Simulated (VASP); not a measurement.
# BaZrO3 (Pm-3m) in VASP: single point with PBE+D3(BJ)

Aim: the single point of BaZrO3 with PBE+D3(BJ).

Everything below comes from runs of VASP 6.6.1. Logs are shortened: lines on timing, memory, paths and dates and some standing lists are left out, and cuts for length are marked.

**1. The cell of the first run**

It takes space group Pm-3m (No. 221, cubic). The conventional cell has a = 4.203 Å, b = 4.203 Å, c = 4.203 Å, α = 90.00°, β = 90.00°, γ = 90.00°. Within 3.9 Å of Ba (site symmetry m-3m) lie 12 O at 2.97 Å and 8 Zr at 3.64 Å. Zr (site symmetry m-3m) has 6 O at 2.10 Å within 2.8 Å. Within 2.8 Å of O (site symmetry 4/mmm) lie 2 Zr at 2.10 Å.

**2. Single point, PBE+D3(BJ)**

INCAR

```
PREC     = Accurate       # precision mode
ENCUT    = 600            # plane-wave cutoff, eV
EDIFF    = 1E-6           # SCF threshold, eV
ISMEAR   = 0              # smearing method
SIGMA    = 0.02           # smearing width, eV
LREAL    = False          # projectors in reciprocal space
LASPH    = True           # aspherical terms in the spheres
NELM     = 120            # most SCF steps
ALGO     = Normal         # electronic algorithm
ISIF     = 2              # what is computed and relaxed
LWAVE    = False          # write WAVECAR
LCHARG   = False          # write CHGCAR
GGA      = PE             # functional
IVDW     = 12             # dispersion correction
NBANDS   = 28             # bands
GGA_COMPAT= False
```

KPOINTS

```
Automatic mesh
0
Gamma
  6 6 6
```

POSCAR

```
BaZrO3
1.0
    4.2028681330      0.0000000000      0.0000000000
    0.0000000000      4.2028681330      0.0000000000
    0.0000000000      0.0000000000      4.2028681330
Ba Zr O
1 1 3
Direct
    0.0000000000      0.0000000000      0.0000000000
    0.5000000000      0.5000000000      0.5000000000
    0.5000000000      0.5000000000      0.0000000000
    0.0000000000      0.5000000000      0.5000000000
    0.5000000000      0.0000000000      0.5000000000
```

Potentials or basis: VASP PAW PBE potentials, release 64 (Ba_sv, Zr_sv, O).

Command:

```
$ cat potpaw_PBE.64/Ba_sv/POTCAR potpaw_PBE.64/Zr_sv/POTCAR potpaw_PBE.64/O/POTCAR > POTCAR
$ mpirun -np 1 vasp_std > vasp.out
```

OUTCAR:

```text
PREC = Accurate
   ENCUT = 600
   EDIFF = 1E-6
   ISMEAR = 0
   LREAL = False
   LASPH = True
   NELM = 120
   ISIF = 2
   GGA = PE
   IVDW = 12
 IVDW          = 12

 ion  position               nearest neighbor table
   1  0.000  0.000  0.000-   3 2.97   4 2.97   5 2.97   4 2.97   5 2.97   3 2.97   4 2.97   4 2.97
                             3 2.97   5 2.97   5 2.97   3 2.97   2 3.64   2 3.64   2 3.64   2 3.64
   2  0.500  0.500  0.500-   3 2.10   4 2.10   5 2.10   3 2.10   5 2.10   4 2.10   1 3.64   1 3.64
                             1 3.64   1 3.64   1 3.64   1 3.64   1 3.64   1 3.64
   3  0.500  0.500  0.000-   2 2.10   2 2.10   1 2.97   1 2.97   1 2.97   1 2.97
   4  0.000  0.500  0.500-   2 2.10   2 2.10   1 2.97   1 2.97   1 2.97   1 2.97
   5  0.500  0.000  0.500-   2 2.10   2 2.10   1 2.97   1 2.97   1 2.97   1 2.97

  LATTYP: Found a simple cubic cell.
 ALAT       =     4.2028681330

  Lattice vectors:

 A1 = (   4.2028681330,   0.0000000000,   0.0000000000)
 A2 = (   0.0000000000,   4.2028681330,   0.0000000000)
 A3 = (   0.0000000000,   0.0000000000,   4.2028681330)

Analysis of symmetry for initial positions (statically):
=====================================================================
 Subroutine PRICEL returns:
 Original cell was already a primitive cell.

 Routine SETGRP: Setting up the symmetry group for a
 simple cubic supercell.

 Subroutine GETGRP returns: Found 48 space group operations
 (whereof 48 operations were pure point group operations)
 out of a pool of 48 trial point group operations.

The static configuration has the point symmetry O_h .

Analysis of symmetry for dynamics (positions and initial velocities):
=====================================================================
 Subroutine PRICEL returns:
 Original cell was already a primitive cell.

 Routine SETGRP: Setting up the symmetry group for a
 simple cubic supercell.

 Subroutine GETGRP returns: Found 48 space group operations
 (whereof 48 operations were pure point group operations)
 out of a pool of 48 trial point group operations.

The dynamic configuration has the point symmetry O_h .

 Subroutine INISYM returns: Found 48 space group operations
 (whereof 48 operations are pure point group operations),
 and found     1 'primitive' translations

----------------------------------------------------------------------------------------

                                     Primitive cell

  volume of cell :      74.2399

  direct lattice vectors                    reciprocal lattice vectors
     4.202868133  0.000000000  0.000000000     0.237932756  0.000000000  0.000000000
     0.000000000  4.202868133  0.000000000     0.000000000  0.237932756  0.000000000
     0.000000000  0.000000000  4.202868133     0.000000000  0.000000000  0.237932756

  length of vectors
     4.202868133  4.202868133  4.202868133     0.237932756  0.237932756  0.237932756

  position of ions in fractional coordinates (direct lattice)
     0.000000000  0.000000000  0.000000000
     0.500000000  0.500000000  0.500000000
     0.500000000  0.500000000  0.000000000
     0.000000000  0.500000000  0.500000000
     0.500000000  0.000000000  0.500000000

  ion indices of the primitive-cell ions
   primitive index   ion index
                 1           1
                 2           2
                 3           3
                 4           4
                 5           5

----------------------------------------------------------------------------------------

 KPOINTS: Automatic mesh

Automatic generation of k-mesh.
 Grid dimensions read from file:
 generate k-points for:    6    6    6

 Generating k-lattice:

  Cartesian coordinates                     Fractional coordinates (reciprocal lattice)
     0.039655459  0.000000000  0.000000000     0.166666667  0.000000000  0.000000000
     0.000000000  0.039655459  0.000000000     0.000000000  0.166666667  0.000000000
     0.000000000  0.000000000  0.039655459     0.000000000  0.000000000  0.166666667

  Length of vectors
     0.039655459  0.039655459  0.039655459

  Shift w.r.t. Gamma in fractional coordinates (k-lattice)
     0.000000000  0.000000000  0.000000000

 Subroutine IBZKPT returns following result:
 ===========================================

 Found     20 irreducible k-points:

 Following reciprocal coordinates:
            Coordinates               Weight
  0.000000  0.000000  0.000000      1.000000
  0.166667  0.000000  0.000000      6.000000
  0.333333  0.000000  0.000000      6.000000
  0.500000  0.000000  0.000000      3.000000
  0.166667  0.166667  0.000000     12.000000
  0.333333  0.166667  0.000000     24.000000
[... 12 lines left out ...]
  0.500000  0.500000  0.333333      6.000000
  0.500000  0.500000  0.500000      1.000000
   k-points           NKPTS =     20   k-points in BZ     NKDIM =     20   number of bands    NBANDS=     28
   number of dos      NEDOS =    301   number of ions     NIONS =      5
   total plane-waves  NPLWV =  46656
   dimension x,y,z NGX =    36 NGY =   36 NGZ =   36
   dimension x,y,z NGXF=    72 NGYF=   72 NGZF=   72
   ions per type =               1   1   3
   NGX,Y,Z   is equivalent  to a cutoff of  14.24, 14.24, 14.24 a.u.
   NGXF,Y,Z  is equivalent  to a cutoff of  28.48, 28.48, 28.48 a.u.
 SYSTEM =  unknown system
   PREC   = accura    normal or accurate (medium, high low for compatibility)
   ISTART =      0    job   : 0-new  1-cont  2-samecut
   ICHARG =      2    charge: 1-file 2-atom 10-const
   ISPIN  =      1    spin polarized calculation?
   LNONCOLLINEAR =      F non collinear calculations
   LSORBIT =      F    spin-orbit coupling
   LASPH  =      T    aspherical Exc in radial PAW
   ENCUT  =  600.0 eV  44.10 Ry    6.64 a.u.   8.39  8.39  8.39*2*pi/ulx,y,z
   NELM   =    120;   NELMIN=  2; NELMDL= -5     # of ELM steps
   EDIFF  = 0.1E-05   stopping-criterion for ELM
   LREAL  =      F    real-space projection
   EDIFFG = 0.1E-04   stopping-criterion for IOM
   NSW    =      0    number of steps for IOM
   IBRION =     -1    ionic relax: 0-MD 1-quasi-New 2-CG
   NFREE  =      0    steps in history (QN), initial steepest desc. (CG)
   ISIF   =      2    stress and relaxation
   ISYM   =      2    0-nonsym 1-usesym 2-fastsym
   POTIM  = 0.5000    time-step for ionic-motion
   TEBEG  =    0.0;   TEEND  =   0.0 temperature during run
   PSTRESS=    0.0 pullay stress
   NELECT =      40.0000    total number of electrons
   NUPDOWN=      -1.0000    fix difference up-down
   EMIN   =  10.00;   EMAX   =-10.00  energy-range for DOS
   EFERMI =   0.00;   METHOD = LEGACY
   ISMEAR =     0;   SIGMA  =   0.02  broadening in eV -4-tet -1-fermi 0-gaus
   EFERMI_NEDOS =   21; number of points for ismear=-14 and -15
   IALGO  =     38    algorithm
   IMIX   =      4    mixing-type and parameters
     AMIX     =   0.40;   BMIX     =  1.00
     AMIX_MAG =   1.60;   BMIX_MAG =  1.00
  volume/ion in A,a.u.               =      14.85       100.20
  Fermi-wavevector in a.u.,A,eV,Ry     =   1.332138  2.517375 24.144768  1.774590
  Thomas-Fermi vector in A             =   2.461095
   LORBIT       =      0    0 simple, 1 ext, 2 COOP (PROOUT), +10 PAW based schemes
   GGA     = PE    functional components
   LHFCALC =     F    Hartree Fock is set to
   AEXX    =    0.0000 exact exchange contribution
   IVDW    =    12    specifies the selected vdW correction
   LEPSILON=     F    determine dielectric tensor
   LRPA    =     F    only Hartree local field effects (RPA)
 non-spin polarized calculation
 Gauss-broadening in eV      SIGMA  =   0.02
  energy-cutoff  :      600.00
  volume of cell :       74.24
 maximum number of plane-waves:      2517
 NGX is ok and might be reduce to    36
   NGX = 17   NGY = 17   NGZ = 17

 number of electron      40.0000014 magnetization

 Free energy of the ion-electron system (eV)
  ---------------------------------------------------
  ext. energy  EPLUGINS =         0.00000000
  ---------------------------------------------------
  free energy    TOTEN  =       -41.71102931 eV

  energy without entropy =      -41.71102931  energy(sigma->0) =      -41.71102931

 E-fermi :   3.8393     XC(G=0): -10.7295

 val. band max:        3.7293839290   @ k =   0.5000   0.5000   0.5000
 cond. band min:       6.9012990307   @ k =   0.0000   0.0000   0.0000
 fundamental gap:      3.1719151017
 Fermi energy:         3.8392670226

 k-point     1 :       0.0000    0.0000    0.0000
  band No.  band energies     occupation
      1     -43.3414      2.00000
      2     -21.6109      2.00000
      3     -21.4917      2.00000
      4     -21.4917      2.00000
      5     -21.4917      2.00000
      6     -12.6279      2.00000
[... 20 lines left out ...]
     27      11.0897      0.00000
     28      11.0897      0.00000

 k-point     2 :       0.1667    0.0000    0.0000
  band No.  band energies     occupation
      1     -43.3406      2.00000
      2     -21.6905      2.00000
      3     -21.4900      2.00000
      4     -21.4900      2.00000
      5     -21.4587      2.00000
      6     -12.6322      2.00000
[... 20 lines left out ...]
     27      11.0906      0.00000
     28      11.8711      0.00000

 k-point     3 :       0.3333    0.0000    0.0000
  band No.  band energies     occupation
      1     -43.3390      2.00000
      2     -21.8189      2.00000
      3     -21.4867      2.00000
      4     -21.4867      2.00000
      5     -21.4190      2.00000
      6     -12.7319      2.00000
[... 20 lines left out ...]
     27      11.2933      0.00000
     28      11.4936      0.00000

 k-point     4 :       0.5000    0.0000    0.0000
  band No.  band energies     occupation
      1     -43.3383      2.00000
      2     -21.8774      2.00000
      3     -21.4850      2.00000
      4     -21.4850      2.00000
      5     -21.4025      2.00000
      6     -12.7892      2.00000
[... 454 lines left out ...]
     27      11.9385      0.00000
     28      12.6189      0.00000

 k-point    19 :       0.5000    0.5000    0.3333
  band No.  band energies     occupation
      1     -43.3327      2.00000
      2     -21.7183      2.00000
      3     -21.7183      2.00000
      4     -21.6591      2.00000
      5     -21.4952      2.00000
      6     -11.7118      2.00000
[... 20 lines left out ...]
     27      12.1967      0.00000
     28      12.9396      0.00000

 k-point    20 :       0.5000    0.5000    0.5000
  band No.  band energies     occupation
      1     -43.3320      2.00000
      2     -21.7160      2.00000
      3     -21.7160      2.00000
      4     -21.7160      2.00000
      5     -21.4865      2.00000
      6     -11.4367      2.00000
[... 20 lines left out ...]
     27      12.8197      0.00000
     28      12.8197      0.00000

------------------------ aborting loop because EDIFF is reached ----------------------------------------

 Edisp (eV)   -1.21885

 E8    (eV) :    -0.5709

  FORCE on cell =-STRESS in cart. coord.  units (eV):
  Direction    XX          YY          ZZ          XY          YZ          ZX
  --------------------------------------------------------------------------------------
  -------------------------------------------------------------------------------------
  Total       0.40134     0.40134     0.40134    -0.00000    -0.00000     0.00000
  in kB       8.66131     8.66131     8.66131    -0.00000    -0.00000     0.00000
  external pressure =        8.66 kB  Pullay stress =        0.00 kB

 VOLUME and BASIS-vectors are now :
 -----------------------------------------------------------------------------
  energy-cutoff  :      600.00
  volume of cell :       74.24
      direct lattice vectors                 reciprocal lattice vectors
     4.202868133  0.000000000  0.000000000     0.237932756  0.000000000  0.000000000
     0.000000000  4.202868133  0.000000000     0.000000000  0.237932756  0.000000000
     0.000000000  0.000000000  4.202868133     0.000000000  0.000000000  0.237932756

 POSITION                                       TOTAL-FORCE (eV/Angst)
 -----------------------------------------------------------------------------------
      0.00000      0.00000      0.00000         0.000000      0.000000      0.000000
      2.10143      2.10143      2.10143         0.000000      0.000000      0.000000
      2.10143      2.10143      0.00000         0.000000      0.000000      0.000000
      0.00000      2.10143      2.10143         0.000000      0.000000      0.000000
      2.10143      0.00000      2.10143         0.000000      0.000000      0.000000
 -----------------------------------------------------------------------------------
    total drift:                                0.000000      0.000000      0.000000

  FREE ENERGIE OF THE ION-ELECTRON SYSTEM (eV)
  ---------------------------------------------------
  free  energy   TOTEN  =       -42.9298795365 eV

  energy  without entropy=      -42.9298795365  energy(sigma->0) =      -42.92987954
```

Run time: 53 s. Hardware: 1 thread of Intel Xeon 8259CL, shared host; peak memory 0.25 GiB.

Results:

```yaml
Free_energy: -42.9299 eV
Pressure: 0.9 GPa
Band_gap_on_the_k_mesh: 3.17 eV (least direct gap 3.41 eV)
Dispersion_energy_per_atom: -0.244 eV
```

Levels at points of the mesh, in eV from the valence-band top:
| k point | band 16 | band 17 | band 18 | band 19 | band 20 | band 21 | band 22 | band 23 | band 24 | band 25 |
| --- | --- | --- | --- | --- | --- | --- | --- | --- | --- | --- |
| (0.00, 0.00, 0.00) | -0.97 | -0.97 | -0.23 | -0.23 | -0.23 | 3.17 | 3.17 | 3.17 | 4.64 | 4.64 |
| (0.50, 0.00, 0.00) | -1.72 | -1.72 | -1.66 | -0.47 | -0.47 | 3.61 | 5.66 | 5.66 | 6.40 | 6.64 |
| (0.50, 0.50, 0.00) | -2.38 | -0.93 | -0.93 | -0.81 | -0.08 | 5.63 | 5.63 | 6.41 | 6.45 | 7.63 |
| (0.50, 0.50, 0.50) | -2.53 | -2.53 | 0.00 | 0.00 | 0.00 | 5.95 | 5.95 | 5.95 | 6.93 | 6.93 |

Caveat: spin-orbit coupling is left out, which moves the levels of the heavy elements.
